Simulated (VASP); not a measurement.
# Ti (Fd-3m) in VASP: notebook, part 2 of 2

VASP 6.6.1. Earlier steps stand in the parts before.

### Step 3. Single point, RPBE (27.64 Å³/atom)

This run uses another cell than the first one, of 27.64 Å³/atom.

Input file INCAR:

```
PREC = Accurate
ENCUT = 500
EDIFF = 1E-6
ISMEAR = -1
SIGMA = 0.1
LREAL = False
LASPH = True
NELM = 120
ALGO = Normal
ISIF = 2
LWAVE = False
LCHARG = False
GGA = RP
NBANDS = 19
GGA_COMPAT = False
```

Input file KPOINTS:

```
regular mesh
0
Gamma
  11 11 11
```

Input file POSCAR:

```
Ti
1.0
    0.0000000000      3.0236681767      3.0236681767
    3.0236681767      0.0000000000      3.0236681767
    3.0236681767      3.0236681767      0.0000000000
Ti
2
Direct
    0.1250000000      0.1250000000      0.1250000000
    0.8750000000      0.8750000000      0.8750000000
```

Potentials or basis: VASP PAW PBE potentials, release 64 (Ti_sv).

Started as:

```console
> cat potpaw_PBE.64/Ti_sv/POTCAR > POTCAR
> mpirun -np 1 vasp_std > vasp.out
```

OUTCAR:

```text
PREC = Accurate
   ENCUT = 500
   EDIFF = 1E-6
   ISMEAR = -1
   LREAL = False
   LASPH = True
   NELM = 120
   ISIF = 2
   GGA = RP

 ion  position               nearest neighbor table
   1  0.125  0.125  0.125-   2 2.62   2 2.62   2 2.62   2 2.62
   2  0.875  0.875  0.875-   1 2.62   1 2.62   1 2.62   1 2.62

  LATTYP: Found a face centered cubic cell.
 ALAT       =     6.0473363534

  Lattice vectors:

 A1 = (   0.0000000000,   3.0236681767,   3.0236681767)
 A2 = (   3.0236681767,   0.0000000000,   3.0236681767)
 A3 = (   3.0236681767,   3.0236681767,   0.0000000000)

Analysis of symmetry for initial positions (statically):
=====================================================================
 Subroutine PRICEL returns:
 Original cell was already a primitive cell.

 Routine SETGRP: Setting up the symmetry group for a
 face centered cubic supercell.

 Subroutine GETGRP returns: Found 48 space group operations
 (whereof 12 operations were pure point group operations)
 out of a pool of 48 trial point group operations.

The static configuration has the point symmetry D_3d.
 The point group associated with its full space group is O_h .

Analysis of symmetry for dynamics (positions and initial velocities):
=====================================================================
 Subroutine PRICEL returns:
 Original cell was already a primitive cell.

 Routine SETGRP: Setting up the symmetry group for a
 face centered cubic supercell.

 Subroutine GETGRP returns: Found 48 space group operations
 (whereof 12 operations were pure point group operations)
 out of a pool of 48 trial point group operations.

The dynamic configuration has the point symmetry D_3d.
 The point group associated with its full space group is O_h .

 Subroutine INISYM returns: Found 48 space group operations
 (whereof 12 operations are pure point group operations),
 and found     1 'primitive' translations

----------------------------------------------------------------------------------------

                                     Primitive cell

  volume of cell :      55.2882

  direct lattice vectors                    reciprocal lattice vectors
     0.000000000  3.023668177  3.023668177    -0.165362061  0.165362061  0.165362061
     3.023668177  0.000000000  3.023668177     0.165362061 -0.165362061  0.165362061
     3.023668177  3.023668177  0.000000000     0.165362061  0.165362061 -0.165362061

  length of vectors
     4.276112544  4.276112544  4.276112544     0.286415490  0.286415490  0.286415490

  position of ions in fractional coordinates (direct lattice)
     0.125000000  0.125000000  0.125000000
     0.875000000  0.875000000  0.875000000

  ion indices of the primitive-cell ions
   primitive index   ion index
                 1           1
                 2           2

----------------------------------------------------------------------------------------

 KPOINTS: regular mesh

Automatic generation of k-mesh.
 Grid dimensions read from file:
 generate k-points for:   11   11   11

 Generating k-lattice:

  Cartesian coordinates                     Fractional coordinates (reciprocal lattice)
    -0.015032915  0.015032915  0.015032915     0.090909091  0.000000000  0.000000000
     0.015032915 -0.015032915  0.015032915     0.000000000  0.090909091  0.000000000
     0.015032915  0.015032915 -0.015032915     0.000000000  0.000000000  0.090909091

  Length of vectors
     0.026037772  0.026037772  0.026037772

  Shift w.r.t. Gamma in fractional coordinates (k-lattice)
     0.000000000  0.000000000  0.000000000

 Subroutine IBZKPT returns following result:
 ===========================================

 Found     56 irreducible k-points:

 Following reciprocal coordinates:
            Coordinates               Weight
  0.000000  0.000000  0.000000      1.000000
  0.090909  0.000000  0.000000      8.000000
  0.181818  0.000000  0.000000      8.000000
  0.272727  0.000000  0.000000      8.000000
  0.363636  0.000000  0.000000      8.000000
  0.454545  0.000000  0.000000      8.000000
[... 16 lines left out ...]
 -0.272727  0.181818  0.000000     24.000000
 -0.181818  0.181818  0.000000     12.000000
 [... further k-points ...]
   k-points           NKPTS =     56   k-points in BZ     NKDIM =     56   number of bands    NBANDS=     19
   number of dos      NEDOS =    301   number of ions     NIONS =      2
   total plane-waves  NPLWV =  32768
   dimension x,y,z NGX =    32 NGY =   32 NGZ =   32
   dimension x,y,z NGXF=    64 NGYF=   64 NGZF=   64
   ions per type =               2
   NGX,Y,Z   is equivalent  to a cutoff of  12.44, 12.44, 12.44 a.u.
   NGXF,Y,Z  is equivalent  to a cutoff of  24.88, 24.88, 24.88 a.u.
 SYSTEM =  unknown system
   PREC   = accura    normal or accurate (medium, high low for compatibility)
   ISTART =      0    job   : 0-new  1-cont  2-samecut
   ICHARG =      2    charge: 1-file 2-atom 10-const
   ISPIN  =      1    spin polarized calculation?
   LNONCOLLINEAR =      F non collinear calculations
   LSORBIT =      F    spin-orbit coupling
   LASPH  =      T    aspherical Exc in radial PAW
   ENCUT  =  500.0 eV  36.75 Ry    6.06 a.u.   7.80  7.80  7.80*2*pi/ulx,y,z
   NELM   =    120;   NELMIN=  2; NELMDL= -5     # of ELM steps
   EDIFF  = 0.1E-05   stopping-criterion for ELM
   LREAL  =      F    real-space projection
   EDIFFG = 0.1E-04   stopping-criterion for IOM
   NSW    =      0    number of steps for IOM
   IBRION =     -1    ionic relax: 0-MD 1-quasi-New 2-CG
   NFREE  =      0    steps in history (QN), initial steepest desc. (CG)
   ISIF   =      2    stress and relaxation
   ISYM   =      2    0-nonsym 1-usesym 2-fastsym
   POTIM  = 0.5000    time-step for ionic-motion
   TEBEG  =    0.0;   TEEND  =   0.0 temperature during run
   PSTRESS=    0.0 pullay stress
   NELECT =      24.0000    total number of electrons
   NUPDOWN=      -1.0000    fix difference up-down
   EMIN   =  10.00;   EMAX   =-10.00  energy-range for DOS
   EFERMI =   0.00;   METHOD = LEGACY
   ISMEAR =    -1;   SIGMA  =   0.10  broadening in eV -4-tet -1-fermi 0-gaus
   EFERMI_NEDOS =   21; number of points for ismear=-14 and -15
   IALGO  =     38    algorithm
   IMIX   =      4    mixing-type and parameters
     AMIX     =   0.40;   BMIX     =  1.00
     AMIX_MAG =   1.60;   BMIX_MAG =  1.00
  volume/ion in A,a.u.               =      27.64       186.55
  Fermi-wavevector in a.u.,A,eV,Ry     =   1.239561  2.342430 20.905496  1.536511
  Thomas-Fermi vector in A             =   2.374039
   LORBIT       =      0    0 simple, 1 ext, 2 COOP (PROOUT), +10 PAW based schemes
   GGA     = RP    functional components
   LHFCALC =     F    Hartree Fock is set to
   AEXX    =    0.0000 exact exchange contribution
   IVDW    =     0    specifies the selected vdW correction
   LEPSILON=     F    determine dielectric tensor
   LRPA    =     F    only Hartree local field effects (RPA)
 non-spin polarized calculation
  energy-cutoff  :      500.00
  volume of cell :       55.29
 maximum number of plane-waves:      1419
   NGX = 15   NGY = 15   NGZ = 15

 number of electron      24.0000005 magnetization

 Free energy of the ion-electron system (eV)
  ---------------------------------------------------
  ext. energy  EPLUGINS =         0.00000000
  ---------------------------------------------------
  free energy    TOTEN  =       -10.24622446 eV

  energy without entropy =       -9.96403831  energy(sigma->0) =      -10.10513139

 E-fermi :   3.9968     XC(G=0):  -9.0890

 val. band max:        3.9932023747   @ k =  -0.4545   0.3636   0.0000
 cond. band min:       3.9976587756   @ k =   0.3636   0.1818   0.0000
 fundamental gap:      0.0044564008
 Fermi energy:         3.9968090787

 k-point     1 :       0.0000    0.0000    0.0000
  band No.  band energies     occupation
      1     -52.9697      2.00000
      2     -52.7134      2.00000
      3     -29.2901      2.00000
      4     -29.2901      2.00000
      5     -29.2901      2.00000
      6     -28.8477      2.00000
[... 11 lines left out ...]
     18       7.1847      0.00000
     19       7.1847      0.00000
[... 485 lines left out ...]
 k-point    24 :      -0.1818    0.1818    0.0000
  band No.  band energies     occupation
      1     -52.9325      2.00000
      2     -52.7511      2.00000
      3     -29.3513      2.00000
      4     -29.3193      2.00000
      5     -29.2578      2.00000
      6     -28.8843      2.00000
[... 11 lines left out ...]
     18       6.7700      0.00000
     19       7.2897      0.00000

 [... further k-points ...]

------------------------ aborting loop because EDIFF is reached ----------------------------------------

  FORCE on cell =-STRESS in cart. coord.  units (eV):
  Direction    XX          YY          ZZ          XY          YZ          ZX
  --------------------------------------------------------------------------------------
  -------------------------------------------------------------------------------------
  Total       -0.7934280     -0.7934280     -0.7934280      0.0000000      0.0000000      0.0000000
  in kB      -22.9924762    -22.9924762    -22.9924762      0.0000000      0.0000000      0.0000000
  external PRESSURE =     -22.9924762 kB  Pullay stress =       0.0000000 kB

 VOLUME and BASIS-vectors are now :
 -----------------------------------------------------------------------------
  energy-cutoff  :      500.00
  volume of cell :       55.29
      direct lattice vectors                 reciprocal lattice vectors
     0.000000000  3.023668177  3.023668177    -0.165362061  0.165362061  0.165362061
     3.023668177  0.000000000  3.023668177     0.165362061 -0.165362061  0.165362061
     3.023668177  3.023668177  0.000000000     0.165362061  0.165362061 -0.165362061

 POSITION                                       TOTAL-FORCE (eV/Angst)
 -----------------------------------------------------------------------------------
      0.75592      0.75592      0.75592         0.000000     -0.000000     -0.000000
      5.29142      5.29142      5.29142        -0.000000      0.000000      0.000000
 -----------------------------------------------------------------------------------
    total drift:                                0.000000      0.000000     -0.000000

  FREE ENERGIE OF THE ION-ELECTRON SYSTEM (eV)
  ---------------------------------------------------
  free  energy   TOTEN  =       -10.2462244615 eV

  energy  without entropy=       -9.9640383101  energy(sigma->0) =      -10.10513139
```

Run time: 26 s. Hardware: 1 thread of Intel Xeon (Emerald Rapids), shared host; peak memory 0.19 GiB.

Results:

```
Free energy            : -10.2462 eV
Pressure               : -2.3 GPa
Band gap on the k mesh : zero (bands 12 and 13 overlap by 0.18 eV)
```

Levels at points of the mesh, in eV from the Fermi level:
| k point | band 8 | band 9 | band 10 | band 11 | band 12 | band 13 | band 14 | band 15 | band 16 | band 17 |
| --- | --- | --- | --- | --- | --- | --- | --- | --- | --- | --- |
| (0.00, 0.00, 0.00) | -32.84 | -4.42 | -0.32 | -0.32 | -0.11 | -0.11 | -0.11 | 1.44 | 1.44 | 1.44 |

Caveat: the PAW data sets were made with another functional, which shifts forces and pressure a little.
